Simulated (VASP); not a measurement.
# VN2 (P1) in VASP: relaxation of cell and atoms with PBEsol

Aim: the relaxation of cell and atoms of VN2 with PBEsol.

All numbers are computed with VASP 6.6.1; they aren't measurements. Logs are shortened: lines on timing, memory, paths and dates and some standing lists are left out, and cuts for length are marked.

## Step 1: The cell of the first run

The typed cell holds 6 atoms: a = 3.932 Å, b = 3.932 Å, c = 3.932 Å, α = 113.67°, β = 113.67°, γ = 101.36°.

## Step 2: Relaxation of cell and atoms, PBEsol

Input file INCAR:

```
SYSTEM = VN2
ALGO = Normal
EDIFF = 1E-6
EDIFFG = -0.005
ENCUT = 600
GGA = PS
IBRION = 2
ISIF = 3
ISMEAR = 0
LASPH = .True.
LCHARG = .False.
LREAL = .False.
LWAVE = .False.
NELM = 60
NSW = 100
PREC = Accurate
SIGMA = 0.1
```

Input file KPOINTS:

```
k-points
0
Gamma
  6 6 6
  0 0 0
```

Input file POSCAR:

```
VN2
1.0
   -2.1507500000      2.1507500000      2.4913500000
    2.1507500000     -2.1507500000      2.4913500000
    2.1507500000      2.1507500000     -2.4913500000
V N
2 4
Direct
    0.2422886566      0.2629714733     -0.0189876134
    0.7734651845      0.7089908518      0.0213792560
    0.1581823301      0.6678367006      0.7709041249
    0.5938544529      0.8632981274      0.4699136133
    0.8961503189      0.3653022884      0.2395390711
    0.3455760203      0.0636080829      0.5234175542
```

Potentials or basis: VASP PAW PBE potentials, release 64 (V_sv, N).

The run is started by

```sh
$ cat potpaw_PBE.64/V_sv/POTCAR potpaw_PBE.64/N/POTCAR > POTCAR
$ mpirun -np 1 vasp_std > vasp.out
```

OUTCAR:

```text
SYSTEM = VN2
   EDIFF = 1E-6
   EDIFFG = -0.005
   ENCUT = 600
   GGA = PS
   IBRION = 2
   ISIF = 3
   ISMEAR = 0
   LASPH = .True.
   LREAL = .False.
   NELM = 60
   NSW = 100
   PREC = Accurate

 ion  position               nearest neighbor table
   1  0.242  0.263  0.981-   6 1.90   5 2.01   4 2.03   3 2.05   3 2.09   4 2.19   5 2.23   2 2.35
                             2 2.66   2 2.79
   2  0.773  0.709  0.021-   5 1.91   6 1.97   4 2.07   3 2.11   3 2.16   6 2.19   5 2.24   1 2.35
                             1 2.66   1 2.79
   3  0.158  0.668  0.771-   5 1.62   1 2.05   1 2.09   2 2.11   2 2.16
   4  0.594  0.863  0.470-   6 1.40   1 2.03   2 2.07   1 2.19
   5  0.896  0.365  0.240-   3 1.62   2 1.91   1 2.01   1 2.23   2 2.24
   6  0.346  0.064  0.523-   4 1.40   1 1.90   2 1.97   2 2.19

  LATTYP: Found a body centered tetragonal cell.
 ALAT       =     4.3015000000
 C/A-ratio  =     1.1583633616

  Lattice vectors:

 A1 = (  -2.1507500000,   2.1507500000,   2.4913500000)
 A2 = (   2.1507500000,  -2.1507500000,   2.4913500000)
 A3 = (   2.1507500000,   2.1507500000,  -2.4913500000)

Analysis of symmetry for initial positions (statically):
=====================================================================
 Subroutine PRICEL returns:
 Original cell was already a primitive cell.

 Routine SETGRP: Setting up the symmetry group for a
 body centered tetragonal supercell.

 Subroutine GETGRP returns: Found  1 space group operations
 (whereof  1 operations were pure point group operations)
 out of a pool of 16 trial point group operations.

The static configuration has the point symmetry C_1 .

Analysis of symmetry for dynamics (positions and initial velocities):
=====================================================================
 Subroutine PRICEL returns:
 Original cell was already a primitive cell.

 Routine SETGRP: Setting up the symmetry group for a
 body centered tetragonal supercell.

 Subroutine GETGRP returns: Found  1 space group operations
 (whereof  1 operations were pure point group operations)
 out of a pool of 16 trial point group operations.

The dynamic configuration has the point symmetry C_1 .

 Subroutine INISYM returns: Found  1 space group operations
 (whereof  1 operations are pure point group operations),
 and found     1 'primitive' translations

----------------------------------------------------------------------------------------

                                     Primitive cell

  volume of cell :      46.0972

  direct lattice vectors                    reciprocal lattice vectors
    -2.150750000  2.150750000  2.491350000     0.000000000  0.232477043  0.200694403
     2.150750000 -2.150750000  2.491350000     0.232477043  0.000000000  0.200694403
     2.150750000  2.150750000 -2.491350000     0.232477043  0.232477043  0.000000000

  length of vectors
     3.931701406  3.931701406  3.931701406     0.307121830  0.307121830  0.328772187

  position of ions in fractional coordinates (direct lattice)
     0.242288657  0.262971473  0.981012387
     0.773465184  0.708990852  0.021379256
     0.158182330  0.667836701  0.770904125
     0.593854453  0.863298127  0.469913613
     0.896150319  0.365302288  0.239539071
     0.345576020  0.063608083  0.523417554

  ion indices of the primitive-cell ions
   primitive index   ion index
                 1           1
                 2           2
                 3           3
                 4           4
                 5           5
                 6           6

----------------------------------------------------------------------------------------

 KPOINTS: k-points

Automatic generation of k-mesh.
 Grid dimensions read from file:
 generate k-points for:    6    6    6

 Generating k-lattice:

  Cartesian coordinates                     Fractional coordinates (reciprocal lattice)
     0.000000000  0.038746174  0.033449067     0.166666667  0.000000000  0.000000000
     0.038746174  0.000000000  0.033449067     0.000000000  0.166666667  0.000000000
     0.038746174  0.038746174  0.000000000     0.000000000  0.000000000  0.166666667

  Length of vectors
     0.051186972  0.051186972  0.054795364

  Shift w.r.t. Gamma in fractional coordinates (k-lattice)
     0.000000000  0.000000000  0.000000000

 Subroutine IBZKPT returns following result:
 ===========================================

 Found    112 irreducible k-points:

 Following reciprocal coordinates:
            Coordinates               Weight
  0.000000  0.000000  0.000000      1.000000
  0.166667 -0.000000  0.000000      2.000000
 -0.000000  0.166667  0.000000      2.000000
 -0.000000  0.166667 -0.166667      2.000000
  0.166667 -0.000000 -0.166667      2.000000
  0.333333 -0.000000  0.000000      2.000000
[... 16 lines left out ...]
  0.500000  0.000000  0.166667      2.000000
 -0.333333 -0.166667  0.500000      2.000000
 [... further k-points ...]
   k-points           NKPTS =    112   k-points in BZ     NKDIM =    112   number of bands    NBANDS=     27
   number of dos      NEDOS =    301   number of ions     NIONS =      6
   total plane-waves  NPLWV =  32768
   dimension x,y,z NGX =    32 NGY =   32 NGZ =   32
   dimension x,y,z NGXF=    64 NGYF=   64 NGZF=   64
   ions per type =               2   4
   NGX,Y,Z   is equivalent  to a cutoff of  13.53, 13.53, 13.53 a.u.
   NGXF,Y,Z  is equivalent  to a cutoff of  27.06, 27.06, 27.06 a.u.
 SYSTEM =  VN2
   PREC   = accura    normal or accurate (medium, high low for compatibility)
   ISTART =      0    job   : 0-new  1-cont  2-samecut
   ICHARG =      2    charge: 1-file 2-atom 10-const
   ISPIN  =      1    spin polarized calculation?
   LNONCOLLINEAR =      F non collinear calculations
   LSORBIT =      F    spin-orbit coupling
   LASPH  =      T    aspherical Exc in radial PAW
   ENCUT  =  600.0 eV  44.10 Ry    6.64 a.u.   7.85  7.85  7.85*2*pi/ulx,y,z
   NELM   =     60;   NELMIN=  2; NELMDL= -5     # of ELM steps
   EDIFF  = 0.1E-05   stopping-criterion for ELM
   LREAL  =      F    real-space projection
   EDIFFG = -.5E-02   stopping-criterion for IOM
   NSW    =    100    number of steps for IOM
   IBRION =      2    ionic relax: 0-MD 1-quasi-New 2-CG
   NFREE  =      1    steps in history (QN), initial steepest desc. (CG)
   ISIF   =      3    stress and relaxation
   ISYM   =      2    0-nonsym 1-usesym 2-fastsym
   POTIM  = 0.5000    time-step for ionic-motion
   TEBEG  =    0.0;   TEEND  =   0.0 temperature during run
   PSTRESS=    0.0 pullay stress
   NELECT =      46.0000    total number of electrons
   NUPDOWN=      -1.0000    fix difference up-down
   EMIN   =  10.00;   EMAX   =-10.00  energy-range for DOS
   EFERMI =   0.00;   METHOD = LEGACY
   ISMEAR =     0;   SIGMA  =   0.10  broadening in eV -4-tet -1-fermi 0-gaus
   EFERMI_NEDOS =   21; number of points for ismear=-14 and -15
   IALGO  =     38    algorithm
   IMIX   =      4    mixing-type and parameters
     AMIX     =   0.40;   BMIX     =  1.00
     AMIX_MAG =   1.60;   BMIX_MAG =  1.00
  volume/ion in A,a.u.               =       7.68        51.85
  Fermi-wavevector in a.u.,A,eV,Ry     =   1.635947  3.091492 36.413581  2.676323
  Thomas-Fermi vector in A             =   2.727335
   LORBIT       =      0    0 simple, 1 ext, 2 COOP (PROOUT), +10 PAW based schemes
   GGA     = PS    functional components
   LHFCALC =     F    Hartree Fock is set to
   AEXX    =    0.0000 exact exchange contribution
   IVDW    =     0    specifies the selected vdW correction
   LEPSILON=     F    determine dielectric tensor
   LRPA    =     F    only Hartree local field effects (RPA)
 conjugate gradient relaxation of ions
 non-spin polarized calculation
 Gauss-broadening in eV      SIGMA  =   0.10
  energy-cutoff  :      600.00
  volume of cell :       46.10
 maximum number of plane-waves:      1561
   NGX = 15   NGY = 15   NGZ = 15

--------------------------------------- Ionic step        1  -------------------------------------------

 number of electron      46.0000000 magnetization

 Free energy of the ion-electron system (eV)
  ---------------------------------------------------
  ext. energy  EPLUGINS =         0.00000000
  ---------------------------------------------------
  free energy    TOTEN  =       -55.03796851 eV

  energy without entropy =      -55.02458458  energy(sigma->0) =      -55.03127655

------------------------ aborting loop because EDIFF is reached ----------------------------------------

  FORCE on cell =-STRESS in cart. coord.  units (eV):
  Direction    XX          YY          ZZ          XY          YZ          ZX
  --------------------------------------------------------------------------------------
  -------------------------------------------------------------------------------------
  Total       -3.3942237      1.4236559      3.4538532      0.8712220     -3.8842086     -1.4445306
  in kB     -117.9713210     49.4812905    120.0438338     30.2806239   -135.0014789    -50.2068210
  external PRESSURE =      17.1846011 kB  Pullay stress =       0.0000000 kB
[... 101 lines left out ...]
  FREE ENERGIE OF THE ION-ELECTRON SYSTEM (eV)
  ---------------------------------------------------
  free  energy   TOTEN  =       -56.6364372573 eV

  energy  without entropy=      -56.6259046284  energy(sigma->0) =      -56.63117094

[... ionic steps 4 to 27 ...]

--------------------------------------- Ionic step       28  -------------------------------------------

 number of electron      45.9999998 magnetization

------------------------ aborting loop because EDIFF is reached ----------------------------------------

  FORCE on cell =-STRESS in cart. coord.  units (eV):
  Direction    XX          YY          ZZ          XY          YZ          ZX
  --------------------------------------------------------------------------------------
  -------------------------------------------------------------------------------------
  Total        0.0096597      0.0054157     -0.0060772     -0.0009804     -0.0042364     -0.0001934
  in kB        0.3467057      0.1943807     -0.2181231     -0.0351901     -0.1520524     -0.0069428
  external PRESSURE =       0.1076545 kB  Pullay stress =       0.0000000 kB
[... 65 lines left out ...]
  energy  without entropy=      -56.9913945640  energy(sigma->0) =      -56.99720376

--------------------------------------- Ionic step       30  -------------------------------------------

 number of electron      45.9999998 magnetization

 Free energy of the ion-electron system (eV)
  ---------------------------------------------------
  ext. energy  EPLUGINS =         0.00000000
  ---------------------------------------------------
  free energy    TOTEN  =       -57.00301397 eV

  energy without entropy =      -56.99140326  energy(sigma->0) =      -56.99720861

 E-fermi :  11.8744     XC(G=0): -14.0700

 val. band max:       11.8598533932   @ k =   0.0000   0.0000  -0.3333
 cond. band min:      11.9083736976   @ k =   0.3333   0.1667   0.1667
 fundamental gap:      0.0485203044
 Fermi energy:        11.8744497005

 k-point     1 :       0.0000    0.0000    0.0000
  band No.  band energies     occupation
      1     -53.4864      2.00000
      2     -53.2980      2.00000
      3     -27.7474      2.00000
      4     -27.4544      2.00000
      5     -27.4543      2.00000
      6     -27.4422      2.00000
[... 709 lines left out ...]
     26      13.0545      0.00000
     27      13.1333      0.00000

 [... further k-points ...]

------------------------ aborting loop because EDIFF is reached ----------------------------------------

  FORCE on cell =-STRESS in cart. coord.  units (eV):
  Direction    XX          YY          ZZ          XY          YZ          ZX
  --------------------------------------------------------------------------------------
  -------------------------------------------------------------------------------------
  Total       -0.0284853     -0.0242880     -0.0253844      0.0031861      0.0018482      0.0012411
  in kB       -1.0223163     -0.8716782     -0.9110294      0.1143483      0.0663309      0.0445435
  external PRESSURE =      -0.9350080 kB  Pullay stress =       0.0000000 kB
[... 21 lines left out ...]
  FREE ENERGIE OF THE ION-ELECTRON SYSTEM (eV)
  ---------------------------------------------------
  free  energy   TOTEN  =       -57.0030139655 eV

  energy  without entropy=      -56.9914032639  energy(sigma->0) =      -56.99720861

 reached required accuracy - stopping structural energy minimisation
```

It took 26 min on 1 thread of AMD EPYC 9R45 (Zen 5), shared host; peak memory 0.26 GiB.

What came out:

```yaml
Free_energy: -57.0030 eV
Relaxed_volume: 7.44 Å³/atom
Relaxed_cell: a = 3.890 Å, b = 3.890 Å, c = 3.890 Å, α = 113.65°, β = 113.65°, γ = 101.40°
Space_group_after_relaxing_to_0.1_Å: I4/mcm (No. 140)
Energy_gained_by_relaxing: 327.5 meV/atom
Ionic_steps: 30
Pressure_after_relaxing: -0.1 GPa
Largest_force_after_relaxing: 0.004 eV/Å
Band_gap_on_the_k_mesh: zero (bands 23 and 24 overlap by 0.32 eV)
```

Forces in eV/Å, atoms in the order of the input:
```
V    0.002 -0.001 -0.003
V    0.000  0.000  0.004
N    0.000 -0.001  0.000
N    0.000 -0.002 -0.001
N   -0.001  0.001 -0.001
N   -0.001  0.003  0.001
```

Step by step:
```tsv
step	energy change (eV)	largest force (eV/Å)	pressure (GPa)	volume (Å³)
1	0.0000	4.5559	1.72	46.10
2	-1.4473	2.7698	-3.48	46.56
3	-1.5985	2.1207	-6.87	46.47
4	-1.6388	3.1786	5.52	44.45
5	-1.7703	1.4756	-2.33	45.39
6	-1.9117	0.8149	4.56	43.96
7	-1.9172	0.6892	3.09	44.19
8	-1.9549	0.5498	0.46	44.65
9	-1.9564	0.3836	0.77	44.57
10	-1.9602	0.2842	-1.54	44.84
11	-1.9621	0.1720	-0.74	44.74
12	-1.9644	0.0657	0.01	44.63
13	-1.9644	0.0594	0.13	44.62
14	-1.9648	0.0379	0.07	44.63
15	-1.9648	0.0580	0.03	44.64
16	-1.9649	0.0377	-0.18	44.66
17	-1.9649	0.0289	-0.13	44.65
18	-1.9650	0.0121	0.08	44.63
19	-1.9650	0.0112	0.01	44.63
20	-1.9650	0.0133	0.13	44.62
21	-1.9650	0.0115	0.16	44.63
22	-1.9650	0.0107	0.06	44.63
23	-1.9650	0.0054	0.00	44.64
24	-1.9650	0.0063	0.08	44.64
25	-1.9650	0.0127	-0.04	44.64
26	-1.9650	0.0096	-0.10	44.64
27	-1.9650	0.0080	-0.04	44.64
28	-1.9650	0.0075	0.01	44.64
29	-1.9650	0.0082	-0.09	44.64
30	-1.9650	0.0037	-0.09	44.64
```

Final structure:
```
V N
1.0
    -2.12862    2.12809    2.46381
     2.12857   -2.12845    2.46344
     2.12828    2.12872   -2.46323
V N
2 4
Direct
  0.25197 0.23901 0.00103
  0.75120 0.73831 0.00102
  0.11605 0.60310 0.72996
  0.61605 0.87421 0.50102
  0.88713 0.37424 0.27211
  0.38711 0.10313 0.50104
```

Caveat: the PAW data sets were made with another functional, which shifts forces and pressure a little; the run has no spin polarisation. With open d or f shells a metallic result of PBEsol can be an artefact of self-interaction; +U or a hybrid may open a gap.
